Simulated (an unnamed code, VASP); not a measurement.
# Two plane-wave programs on CaIrC4N4

```
CELL_PARAMETERS angstrom
6.56263 0.00000 0.00000
0.00000 6.56263 0.00000
0.00000 0.00000 6.56263
ATOMIC_POSITIONS crystal
Ca 0.00000 0.00000 0.00000
Ir 0.50000 0.50000 0.50000
C 0.21956 0.21956 0.21956
C 0.21956 0.78044 0.78044
C 0.78044 0.21956 0.78044
C 0.78044 0.78044 0.21956
N 0.32290 0.32290 0.32290
N 0.32290 0.67710 0.67710
N 0.67710 0.32290 0.67710
N 0.67710 0.67710 0.32290
```

Alike in both runs: functional PBE; k mesh 4 × 4 × 4; occupations gaussian, width 0.02 eV; collinear spin.

The unnamed code relaxed the structure, and its values are those at the end. VASP's run is a single point on that final structure, the one shown.

|  | VASP | unnamed code |
| --- | --- | --- |
| version | VASP 6.6.1 | unnamed code |
| potentials or method | VASP PAW PBE potentials, release 64 (Ca_sv, Ir, C, N) | scalar-relativistic, plane waves, PAW |
| plane-wave cutoff (eV) | 520 | 420 |
| valence electrons in the cell | 55 | 63 |

The unnamed code gave:

- gap on the k mesh at the Fermi level (eV): 1.15
- least direct gap on the mesh (eV): 1.15
- pressure (GPa): 0.0
- rms of the force components (eV/Å): 0.004
- net moment per atom (μB): 0.30
- size of the moment on the site where the two differ most (μB): 1.27

Task: Which values does VASP return?

Result: gap on the k mesh at the Fermi level (eV): 1.15; least direct gap on the mesh (eV): 1.15; pressure (GPa): 0.3; rms of the force components (eV/Å): 0.158; net moment per atom (μB): 0.30; size of the moment on the site where the two differ most (μB): 1.94.

Site moments also hang on the region over which each program counts them. VASP's potentials hold 55 valence electrons a cell and the unnamed code's 63, so a difference there can come from the potentials and not from the codes.

Spin-orbit coupling is off throughout. Noted on VASP's run: the standard files for N, O and F lose accuracy on very short bonds.

Cost of the runs:

- unnamed code: 34 s of wall time on 1 thread of an AMD EPYC 9R45 (Zen 5), started by `dft run input.yaml --threads 1 --pin off --max-ram 2560MiB --backend cpu --events-out ev --progress --plain --runs-dir out`.

Each run was timed once on a shared host, so it is rough. The unnamed code's time covers its whole relaxation, of 4 steps. The unnamed code was a development build. These times show the scale of the cost.
